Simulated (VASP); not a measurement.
## Al16O23 (a cell with a defect): single point with LDA

System: Al16O23 (a cell with a defect).

```
CELL_PARAMETERS angstrom
2.40394 1.38792 4.37421
-4.80788 2.77583 8.74841
0.00000 -5.55167 8.74841
ATOMIC_POSITIONS crystal
Al 0.64084 0.32341 0.32117
Al 0.88709 0.42098 0.39570
Al 0.15056 0.06883 0.07877
Al 0.34955 0.16936 0.18452
Al 0.66404 0.30571 0.85417
Al 0.87014 0.42580 0.92852
Al 0.14229 0.07928 0.57578
Al 0.35622 0.17727 0.67634
Al 0.64375 0.82010 0.32546
Al 0.84353 0.92981 0.42619
Al 0.15490 0.57795 0.06289
Al 0.35134 0.67680 0.17612
Al 0.63280 0.82909 0.82712
Al 0.84372 0.92934 0.92786
Al 0.10544 0.58326 0.56838
Al 0.31454 0.69784 0.68189
O 0.43681 0.02632 0.38080
O 0.94365 0.12386 0.28158
O 0.06033 0.37706 0.21047
O 0.75035 0.22024 0.03909
O 0.24189 0.28292 0.47104
O 0.55356 0.47428 0.12261
O 0.43497 0.02973 0.87789
O 0.93736 0.13134 0.77904
O 0.05770 0.37683 0.72082
O 0.74589 0.23165 0.52822
O 0.26170 0.27572 0.97074
O 0.44637 0.52709 0.37994
O 0.94488 0.62178 0.28027
O 0.05161 0.87165 0.22822
O 0.74918 0.72232 0.02546
O 0.25011 0.76498 0.47976
O 0.55365 0.97069 0.12836
O 0.45112 0.52661 0.86352
O 0.96411 0.62040 0.77176
O 0.03627 0.88639 0.72409
O 0.72257 0.71979 0.53155
O 0.24657 0.77749 0.97063
O 0.55308 0.97417 0.62565
```

```json
{
  "Program": "VASP 6.6.1",
  "Task": "single point",
  "Functional": "LDA",
  "Potentials or basis": "VASP PAW LDA potentials, release 64 (Al, O)",
  "Cutoff": "520 eV",
  "k mesh": "1 × 1 × 1, shifted",
  "Occupations": "fermi-dirac, width 0.01 eV",
  "Spin": "no spin polarisation"
}
```

* Largest force: 0.153 eV/Å

Forces in eV/Å, atoms in the order of the input:
```
Al   0.006  0.013  0.011
Al   0.062  0.099 -0.098
Al  -0.013 -0.002  0.022
Al  -0.007 -0.001 -0.018
Al   0.057 -0.111  0.088
Al   0.011 -0.012 -0.005
Al   0.010 -0.021  0.018
Al   0.005 -0.006 -0.019
Al   0.008 -0.004  0.038
Al  -0.023  0.015 -0.031
Al  -0.007 -0.002  0.019
Al  -0.007  0.008 -0.025
Al  -0.027  0.001  0.044
Al   0.009  0.007 -0.037
Al  -0.081  0.004 -0.027
Al  -0.068  0.014  0.031
O    0.084  0.014  0.016
O    0.042  0.083 -0.004
O   -0.035 -0.110  0.038
O   -0.033  0.104 -0.040
O    0.081 -0.045 -0.035
O   -0.083 -0.003  0.003
O    0.100  0.006  0.001
O    0.074  0.054  0.016
O   -0.044 -0.097 -0.003
O   -0.010  0.103 -0.030
O    0.035 -0.104  0.023
O    0.077  0.014 -0.043
O    0.047  0.098 -0.007
O   -0.048 -0.079  0.005
O   -0.047  0.085 -0.002
O   -0.004 -0.076  0.013
O   -0.106  0.001 -0.001
O    0.062 -0.033  0.023
O    0.013  0.064 -0.002
O   -0.026 -0.090  0.015
O   -0.058  0.089  0.007
O    0.046 -0.078 -0.006
O   -0.104 -0.005  0.003
```

Levels at points of the mesh, in eV from the Fermi level:
```tsv
k point	band 89	band 90	band 91	band 92	band 93	band 94	band 95	band 96
(0.25, 0.25, 0.25)	-0.47	-0.41	-0.29	-0.25	3.67	6.75	7.21	7.80
```

Run time: 120 s on 1 thread of Intel Xeon 8481C, with other jobs on the host, peak memory 0.4 GiB.

Caveat: the k points lie up to 1.22 Å⁻¹ apart, too coarse for converged energies, forces and pressures; the cell carries a net charge on a neutralising background, which shifts energy and pressure; the cell is charged against a uniform background, so pressure and absolute levels hang on convention.
